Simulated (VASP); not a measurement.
# MnRh (Pm-3m) in VASP: a series of runs

The runs below take MnRh through single point, relaxation of cell and atoms, with LDA.

Program: VASP 6.6.1. These are calculated values, not measurements. Logs are shortened: lines on timing, memory, paths and dates and some standing lists are left out, and cuts for length are marked.

**1. The cell of the first run**

It takes space group Pm-3m (No. 221, cubic). Conventional cell: a = 2.953 Å, b = 2.953 Å, c = 2.953 Å, α = 90.00°, β = 90.00°, γ = 90.00°. Mn (site symmetry m-3m) has 8 Rh at 2.56 Å and 6 Mn at 2.95 Å within 3.4 Å. Within 3.4 Å of Rh (site symmetry m-3m) lie 8 Mn at 2.56 Å and 6 Rh at 2.95 Å.

**2. Single point, LDA, collinear spin, ferromagnetic start**

The input, INCAR:

```
SYSTEM = MnRh
ALGO     = Normal         ! electronic algorithm
EDIFF    = 1E-7           ! SCF threshold, eV
ENCUT    = 520            ! plane-wave cutoff, eV
ISIF     = 2              ! what is computed and relaxed
ISMEAR   = -1             ! smearing method
ISPIN    = 2              ! spin polarisation
LASPH    = .TRUE.         ! aspherical terms in the spheres
LCHARG   = .TRUE.         ! write CHGCAR
LELF     = .TRUE.         ! ELF
LMAXMIX  = 4              ! l up to which the mixer works
LORBIT   = 11             ! projections on sites
LREAL    = .FALSE.        ! projectors in reciprocal space
LVHAR    = .TRUE.       
LWAVE    = .FALSE.        ! write WAVECAR
MAGMOM   = 4 0            ! initial moments
NBANDS   = 25             ! bands
NELM     = 150            ! most SCF steps
PREC     = Accurate       ! precision mode
SIGMA    = 0.05           ! smearing width, eV
```

The input, KPOINTS:

```
k-points
0
G
  11 11 11
  0 0 0
```

The input, POSCAR:

```
MnRh
1.0
    2.9531546624      0.0000000000      0.0000000000
    0.0000000000      2.9531546624      0.0000000000
    0.0000000000      0.0000000000      2.9531546624
Mn Rh
1 1
Direct
    0.0000000000      0.0000000000      0.0000000000
    0.5000000000      0.5000000000      0.5000000000
```

Potentials or basis: VASP PAW LDA potentials, release 64 (Mn_pv, Rh_pv).

The run is started by

```console
> cat potpaw_LDA.64/Mn_pv/POTCAR potpaw_LDA.64/Rh_pv/POTCAR > POTCAR
> mpirun -np 1 vasp_std > vasp.out
```

OUTCAR:

```text
SYSTEM = MnRh
   EDIFF = 1E-7
   ENCUT = 520
   ISIF = 2
   ISMEAR = -1
   ISPIN = 2
   LASPH = .TRUE.
   LORBIT = 11
   LREAL = .FALSE.
   NELM = 150
   PREC = Accurate

 ion  position               nearest neighbor table
   1  0.000  0.000  0.000-   2 2.56   2 2.56   2 2.56   2 2.56   2 2.56   2 2.56   2 2.56   2 2.56

   2  0.500  0.500  0.500-   1 2.56   1 2.56   1 2.56   1 2.56   1 2.56   1 2.56   1 2.56   1 2.56

  LATTYP: Found a simple cubic cell.
 ALAT       =     2.9531546624

  Lattice vectors:

 A1 = (   2.9531546624,   0.0000000000,   0.0000000000)
 A2 = (   0.0000000000,   2.9531546624,   0.0000000000)
 A3 = (   0.0000000000,   0.0000000000,   2.9531546624)

Analysis of symmetry for initial positions (statically):
=====================================================================
 Subroutine PRICEL returns:
 Original cell was already a primitive cell.

 Routine SETGRP: Setting up the symmetry group for a
 simple cubic supercell.

 Subroutine GETGRP returns: Found 48 space group operations
 (whereof 48 operations were pure point group operations)
 out of a pool of 48 trial point group operations.

The static configuration has the point symmetry O_h .

Analysis of symmetry for dynamics (positions and initial velocities):
=====================================================================
 Subroutine PRICEL returns:
 Original cell was already a primitive cell.

 Routine SETGRP: Setting up the symmetry group for a
 simple cubic supercell.

 Subroutine GETGRP returns: Found 48 space group operations
 (whereof 48 operations were pure point group operations)
 out of a pool of 48 trial point group operations.

The dynamic configuration has the point symmetry O_h .

Analysis of structural, dynamic, and magnetic symmetry:
=====================================================================
 Subroutine PRICEL returns:
 Original cell was already a primitive cell.

 Routine SETGRP: Setting up the symmetry group for a
 simple cubic supercell.

 Subroutine GETGRP returns: Found 48 space group operations
 (whereof 48 operations were pure point group operations)
 out of a pool of 48 trial point group operations.

The overall configuration has the point symmetry O_h .

 Subroutine INISYM returns: Found 48 space group operations
 (whereof 48 operations are pure point group operations),
 and found     1 'primitive' translations

----------------------------------------------------------------------------------------

                                     Primitive cell

[... 107 lines left out ...]
   IALGO  =     38    algorithm
   IMIX   =      4    mixing-type and parameters
     AMIX     =   0.40;   BMIX     =  1.00
     AMIX_MAG =   1.60;   BMIX_MAG =  1.00
  volume/ion in A,a.u.               =      12.88        86.90
  Fermi-wavevector in a.u.,A,eV,Ry     =   1.683351  3.181072 38.554423  2.833670
  Thomas-Fermi vector in A             =   2.766567
   LORBIT       =     11    0 simple, 1 ext, 2 COOP (PROOUT), +10 PAW based schemes
   GGA     = CA    functional components
   LHFCALC =     F    Hartree Fock is set to
   AEXX    =    0.0000 exact exchange contribution
   IVDW    =     0    specifies the selected vdW correction
   LEPSILON=     F    determine dielectric tensor
   LRPA    =     F    only Hartree local field effects (RPA)
 spin polarized calculation
  energy-cutoff  :      520.00
  volume of cell :       25.75
 maximum number of plane-waves:       739
 NGX is ok and might be reduce to    24

 number of electron      27.9999995 magnetization       3.9155931

 Free energy of the ion-electron system (eV)
  ---------------------------------------------------
  ext. energy  EPLUGINS =         0.00000000
  ---------------------------------------------------
  free energy    TOTEN  =       -18.58505469 eV

  energy without entropy =      -18.57177540  energy(sigma->0) =      -18.57841505

 E-fermi :  10.7545     XC(G=0): -14.0024

 val. band max:       10.7464725079   @ k =   0.4545   0.0909   0.0000
 cond. band min:      10.7734240709   @ k =   0.3636   0.1818   0.0909
 fundamental gap:      0.0269515630
 Fermi energy:        10.7545087201

 spin component 1

 k-point     1 :       0.0000    0.0000    0.0000
  band No.  band energies     occupation
      1     -38.3761      1.00000
      2     -38.3761      1.00000
      3     -38.3761      1.00000
      4     -35.7709      1.00000
      5     -35.7709      1.00000
      6     -35.7709      1.00000
[... 661 lines left out ...]
     24      30.3176      0.00000
     25      31.0994      0.00000

 [... further k-points ...]

 spin component 2

 k-point     1 :       0.0000    0.0000    0.0000
  band No.  band energies     occupation
      1     -35.5039      1.00000
      2     -35.5039      1.00000
      3     -35.5039      1.00000
      4     -35.0098      1.00000
      5     -35.0098      1.00000
      6     -35.0098      1.00000
[... 661 lines left out ...]
     24      30.8247      0.00000
     25      31.7503      0.00000

 [... further k-points ...]
[... 5 lines left out ...]
  --------------------------------------------------------------------------------------
  -------------------------------------------------------------------------------------
  Total       -0.0051906     -0.0051906     -0.0051906     -0.0000000      0.0000000      0.0000000
  in kB       -0.3229041     -0.3229041     -0.3229041     -0.0000000      0.0000000      0.0000000
  external PRESSURE =      -0.3229041 kB  Pullay stress =       0.0000000 kB

 VOLUME and BASIS-vectors are now :
 -----------------------------------------------------------------------------
  energy-cutoff  :      520.00
  volume of cell :       25.75
      direct lattice vectors                 reciprocal lattice vectors
     2.953154662  0.000000000  0.000000000     0.338620937  0.000000000  0.000000000
     0.000000000  2.953154662  0.000000000     0.000000000  0.338620937  0.000000000
     0.000000000  0.000000000  2.953154662     0.000000000  0.000000000  0.338620937

 POSITION                                       TOTAL-FORCE (eV/Angst)
 -----------------------------------------------------------------------------------
      0.00000      0.00000      0.00000         0.000000      0.000000      0.000000
      1.47658      1.47658      1.47658         0.000000      0.000000      0.000000
 -----------------------------------------------------------------------------------
    total drift:                                0.000000      0.000000     -0.000000

  FREE ENERGIE OF THE ION-ELECTRON SYSTEM (eV)
  ---------------------------------------------------
  free  energy   TOTEN  =       -18.5850546894 eV

  energy  without entropy=      -18.5717754023  energy(sigma->0) =      -18.57841505

 total charge

# of ion       s       p       d       tot
------------------------------------------
    1        0.373   6.324   5.028  11.725
    2        0.427   6.309   7.179  13.915
--------------------------------------------------
tot          0.800  12.633  12.207  25.640

 magnetization (x)

# of ion       s       p       d       tot
------------------------------------------
    1        0.012   0.012   3.163   3.187
    2       -0.010  -0.004   0.630   0.616
--------------------------------------------------
tot          0.002   0.008   3.793   3.803
```

It took 24 s on 1 thread of Intel Xeon 6975P-C (Granite Rapids), shared host; peak memory 0.17 GiB.

Results:

- Free energy: -18.5851 eV
- Pressure: 0.0 GPa
- Net moment: 3.92 μB per cell
- Site moments: Mn +3.19; Rh +0.62 μB
- Valence electrons inside the program's atomic spheres: Mn 11.72; Rh 13.91

**3. Single point, LDA, collinear spin, ferromagnetic start**

The input, INCAR:

```
PREC = Accurate
ENCUT = 520
EDIFF = 1E-7
ISMEAR = 0
SIGMA = 0.15
LREAL = F
LASPH = T
NELM = 150
ALGO = Normal
ISIF = 2
LWAVE = F
LCHARG = F
ISPIN = 2
MAGMOM = 4 0
LORBIT = 11
LMAXMIX = 4
GGA = CA
NBANDS = 25
```

The input, KPOINTS:

```
regular mesh
0
Gamma
  11 11 11
```

The input, POSCAR:

```
MnRh
1.0
    2.9531999928      0.0000000000      0.0000000000
    0.0000000000      2.9531999928      0.0000000000
    0.0000000000      0.0000000000      2.9531999928
Mn Rh
1 1
Direct
    0.0000000000      0.0000000000      0.0000000000
    0.5000000000      0.5000000000      0.5000000000
```

Potentials or basis: VASP PAW LDA potentials, release 64 (Mn_pv, Rh_pv).

The run is started by

```console
> cat potpaw_LDA.64/Mn_pv/POTCAR potpaw_LDA.64/Rh_pv/POTCAR > POTCAR
> mpirun -np 1 vasp_std > vasp.out
```

OUTCAR:

```text
PREC = Accurate
   ENCUT = 520
   EDIFF = 1E-7
   ISMEAR = 0
   LREAL = F
   LASPH = T
   NELM = 150
   ISIF = 2
   ISPIN = 2
   LORBIT = 11
   GGA = CA

 ion  position               nearest neighbor table
   1  0.000  0.000  0.000-   2 2.56   2 2.56   2 2.56   2 2.56   2 2.56   2 2.56   2 2.56   2 2.56

   2  0.500  0.500  0.500-   1 2.56   1 2.56   1 2.56   1 2.56   1 2.56   1 2.56   1 2.56   1 2.56

  LATTYP: Found a simple cubic cell.
 ALAT       =     2.9531999928

  Lattice vectors:

[... 1560 lines left out ...]
  external PRESSURE =      -0.4185073 kB  Pullay stress =       0.0000000 kB

 VOLUME and BASIS-vectors are now :
 -----------------------------------------------------------------------------
  energy-cutoff  :      520.00
  volume of cell :       25.76
      direct lattice vectors                 reciprocal lattice vectors
     2.953199993  0.000000000  0.000000000     0.338615740  0.000000000  0.000000000
     0.000000000  2.953199993  0.000000000     0.000000000  0.338615740  0.000000000
     0.000000000  0.000000000  2.953199993     0.000000000  0.000000000  0.338615740

 POSITION                                       TOTAL-FORCE (eV/Angst)
 -----------------------------------------------------------------------------------
      0.00000      0.00000      0.00000         0.000000      0.000000      0.000000
      1.47660      1.47660      1.47660         0.000000      0.000000      0.000000
 -----------------------------------------------------------------------------------
    total drift:                                0.000000      0.000000     -0.000000

  FREE ENERGIE OF THE ION-ELECTRON SYSTEM (eV)
  ---------------------------------------------------
  free  energy   TOTEN  =       -18.5874834060 eV

  energy  without entropy=      -18.5695397618  energy(sigma->0) =      -18.57851158

 total charge

# of ion       s       p       d       tot
------------------------------------------
    1        0.373   6.324   5.028  11.725
    2        0.427   6.309   7.178  13.915
--------------------------------------------------
tot          0.800  12.633  12.206  25.639

 magnetization (x)

# of ion       s       p       d       tot
------------------------------------------
    1        0.012   0.012   3.162   3.186
    2       -0.010  -0.004   0.629   0.615
--------------------------------------------------
tot          0.002   0.008   3.790   3.801
```

stdout:

```text
POSCAR found type information on POSCAR MnRh
 POSCAR found :  2 types and       2 ions
 scaLAPACK will be used
 LDA part: xc-table for (Slater(with rela. corr.)+CA(PZ))
 , standard interpolation
 POSCAR, INCAR and KPOINTS ok, starting setup
 FFT: planning ... GRIDC
 FFT: planning ... GRID_SOFT
 FFT: planning ... GRID
 WAVECAR not read
 entering main loop
```

Wall time 22 s (1 thread of Intel Xeon 6975P-C (Granite Rapids), shared host); peak memory 0.17 GiB.

What came out:

- Free energy: -18.5875 eV
- Pressure: 0.0 GPa
- Net moment: 3.91 μB per cell
- Site moments: Mn +3.19; Rh +0.61 μB
- Valence electrons inside the program's atomic spheres: Mn 11.72; Rh 13.91

Levels at points of the mesh, in eV from the Fermi level:
Spin up:
| k point | band 14 | band 15 | band 16 | band 17 | band 18 | band 19 |
| --- | --- | --- | --- | --- | --- | --- |
| (0.00, 0.00, 0.00) | -1.05 | 0.37 | 0.37 | 0.37 | 8.93 | 8.93 |
Spin down:
```
           k point  band 9  band 10  band 11  band 12  band 13  band 14  band 15  band 16
(0.00, 0.00, 0.00)   -5.07    -1.86    -1.86    -1.86     1.18     1.18     2.38     2.38
```

**4. Single point, LDA, collinear spin, ferromagnetic start**

The input, INCAR:

```
PREC     = Accurate       # precision mode
ENCUT    = 520            # plane-wave cutoff, eV
EDIFF    = 1E-6           # SCF threshold, eV
ISMEAR   = -1             # smearing method
SIGMA    = 0.05           # smearing width, eV
LREAL    = F              # projectors in reciprocal space
LASPH    = T              # aspherical terms in the spheres
NELM     = 150            # most SCF steps
ALGO     = Normal         # electronic algorithm
ISIF     = 2              # what is computed and relaxed
LWAVE    = F              # write WAVECAR
LCHARG   = T              # write CHGCAR
ISPIN    = 2              # spin polarisation
MAGMOM   = 4 0            # initial moments
LORBIT   = 11             # projections on sites
LMAXMIX  = 4              # l up to which the mixer works
GGA      = CA             # functional
LELF     = T              # ELF
LVHAR    = T            
NBANDS   = 25             # bands
```

The input, KPOINTS:

```
Automatic mesh
0
Gamma
  16 16 16
```

The input, POSCAR:

```
MnRh
1.0
    2.9534420062      0.0000000000      0.0000000000
    0.0000000000      2.9534420062      0.0000000000
    0.0000000000      0.0000000000      2.9534420062
Mn Rh
1 1
Direct
    0.0000000000      0.0000000000      0.0000000000
    0.5000000000      0.5000000000      0.5000000000
```

The run is started by

```console
> cat potpaw_LDA.64/Mn_pv/POTCAR potpaw_LDA.64/Rh_pv/POTCAR > POTCAR
> mpirun -np 1 vasp_std > vasp.out
```

It took 54 s on 1 thread of Intel Xeon 6975P-C (Granite Rapids), shared host; peak memory 0.26 GiB.

It converged, with:

- Free energy: -18.5874 eV
- Pressure: -0.2 GPa
- Net moment: 3.93 μB per cell
- Site moments: Mn +3.19; Rh +0.62 μB
- Valence electrons inside the program's atomic spheres: Mn 11.72; Rh 13.91

Levels at points of the mesh, in eV from the Fermi level:
Spin up:
```csv
k point,band 13,band 14,band 15,band 16,band 17,band 18,band 19,band 20
"(0.00, 0.00, 0.00)",-1.04,-1.04,0.37,0.37,0.37,8.93,8.93,8.93
"(0.50, 0.00, 0.00)",-2.13,-2.13,-1.45,-1.33,0.09,1.06,14.84,16.35
"(0.50, 0.50, 0.00)",-0.95,-0.44,0.40,0.40,0.73,0.73,7.76,8.72
"(0.50, 0.50, 0.50)",-0.91,-0.91,-0.37,-0.37,8.44,8.44,8.44,8.45
```
Spin down:
| k point | band 9 | band 10 | band 11 | band 12 | band 13 | band 14 | band 15 | band 16 |
| --- | --- | --- | --- | --- | --- | --- | --- | --- |
| (0.00, 0.00, 0.00) | -5.06 | -1.85 | -1.85 | -1.85 | 1.19 | 1.19 | 2.38 | 2.38 |
| (0.50, 0.00, 0.00) | -3.58 | -2.29 | -2.29 | -0.98 | -0.74 | 0.34 | 0.34 | 1.25 |
| (0.50, 0.50, 0.00) | -3.33 | -3.33 | 0.14 | 0.60 | 0.90 | 0.90 | 1.42 | 2.13 |
| (0.50, 0.50, 0.50) | -4.23 | -1.33 | -1.33 | -1.33 | 0.22 | 0.22 | 2.18 | 2.18 |

**5. Relaxation of cell and atoms, LDA, collinear spin, ferromagnetic start**

This run uses another cell than the first one, of 14.67 Å³/atom.

The input, INCAR:

```
SYSTEM = MnRh
PREC     = Accurate       ! precision mode
ENCUT    = 600            ! plane-wave cutoff, eV
EDIFF    = 1E-6           ! SCF threshold, eV
ISMEAR   = -1             ! smearing method
SIGMA    = 0.05           ! smearing width, eV
LREAL    = .False.        ! projectors in reciprocal space
LASPH    = .True.         ! aspherical terms in the spheres
NELM     = 150            ! most SCF steps
ALGO     = Normal         ! electronic algorithm
ISIF     = 3              ! what is computed and relaxed
LWAVE    = .False.        ! write WAVECAR
LCHARG   = .False.        ! write CHGCAR
ISPIN    = 2              ! spin polarisation
MAGMOM   = 4 0            ! initial moments
LORBIT   = 11             ! projections on sites
LMAXMIX  = 4              ! l up to which the mixer works
IBRION   = 2              ! ionic algorithm
NSW      = 100            ! ionic steps
EDIFFG   = -0.005         ! ionic threshold
```

The input, KPOINTS:

```
Automatic mesh
0
Gamma
  11 11 11
  0 0 0
```

The input, POSCAR:

```
MnRh
1.0
    3.0840572252      0.0000000000      0.0000000000
    0.0000000000      3.0840572252      0.0000000000
    0.0000000000      0.0000000000      3.0840572252
Mn Rh
1 1
Direct
    0.0000000000      0.0000000000      0.0000000000
    0.5000000000      0.5000000000      0.5000000000
```

The run is started by

```console
> cat potpaw_LDA.64/Mn_pv/POTCAR potpaw_LDA.64/Rh_pv/POTCAR > POTCAR
> mpirun -np 1 vasp_std > vasp.out
```

Run time: 4.3 min. Hardware: 1 thread of Intel Xeon 6975P-C (Granite Rapids), shared host; peak memory 0.21 GiB.

The run converged. Its results:

| Quantity | Value |
| --- | --- |
| Free energy | -18.0400 eV |
| Relaxed volume | 12.01 Å³/atom |
| Relaxed cell | a = 2.886 Å, b = 2.886 Å, c = 2.886 Å, α = 90.00°, β = 90.00°, γ = 90.00° |
| Space group after relaxing (to 0.1 Å) | Pm-3m (No. 221) |
| Ionic steps | 16 |
| Pressure after relaxing | 0.1 GPa |
| Band gap on the k mesh | zero (filled and empty bands overlap) |
| Net moment | 0.00 μB per cell |
| Valence electrons inside the program's atomic spheres | Mn 11.89; Rh 13.97 |

The path:
```tsv
step	energy change (eV)	largest force (eV/Å)	pressure (GPa)	volume (Å³)
1	0.0000	0.0000	-21.89	29.33
2	0.5455	0.0000	40.46	21.62
3	0.5517	0.0000	-26.59	27.04
4	0.2792	0.0000	-5.54	24.50
5	0.2710	0.0000	0.22	24.00
6	0.2712	0.0000	-0.84	24.10
7	0.2712	0.0000	-0.89	24.10
8	0.2711	0.0000	-0.63	24.08
9	0.2711	0.0000	-0.61	24.08
10	0.2711	0.0000	-0.59	24.08
11	0.2710	0.0000	-0.56	24.07
12	0.2710	0.0000	-0.51	24.07
13	0.2710	0.0000	-0.39	24.06
14	0.2710	0.0000	-0.13	24.04
15	0.2710	0.0000	0.38	23.99
16	0.2710	0.0000	0.06	24.03
```

Final structure:
```yaml
crystal:
  lattice:
    - [2.88552, 0.00000, 0.00000]
    - [0.00000, 2.88552, 0.00000]
    - [0.00000, 0.00000, 2.88552]
  atoms:
    - { symbol: Mn, position: [0.00000, 0.00000, 0.00000] }
    - { symbol: Rh, position: [0.50000, 0.50000, 0.50000] }
```

Levels at points of the mesh, in eV from the Fermi level:
Spin up:
| k point | band 11 | band 12 | band 13 | band 14 | band 15 | band 16 | band 17 | band 18 |
| --- | --- | --- | --- | --- | --- | --- | --- | --- |
| (0.00, 0.00, 0.00) | -2.58 | -2.58 | -0.03 | -0.03 | 1.40 | 1.40 | 1.40 | 9.82 |
Spin down:
```tsv
k point	band 12	band 13	band 14	band 15	band 16	band 17
(0.00, 0.00, 0.00)	-2.58	-0.03	-0.03	1.39	1.39	1.39
```

Caveat: the volume moved by over 15 % at a fixed basis, so the end points are rough; the moments typed at the start vanished in this run.

**6. Summary**

```tsv
k mesh	smearing	gap on the mesh (eV)	pressure (GPa)	moment (μB)
11 × 11 × 11	fermi-dirac 0.05 eV	none	0.0	3.92
11 × 11 × 11	gaussian 0.15 eV	none	0.0	3.91
16 × 16 × 16	fermi-dirac 0.05 eV	none	-0.2	3.93
```

Alike in all rows: task single point; level LDA; potentials or basis VASP PAW LDA potentials, release 64 (Mn_pv, Rh_pv); spin collinear, ferromagnetic start; cell a = 2.953 Å, 2 atoms; cutoff (eV) 520.

Total energies depend on the potentials used, so only differences within one code and one set of settings carry meaning.

The gap in the log of VASP goes by the Fermi energy; the results here count the filled bands.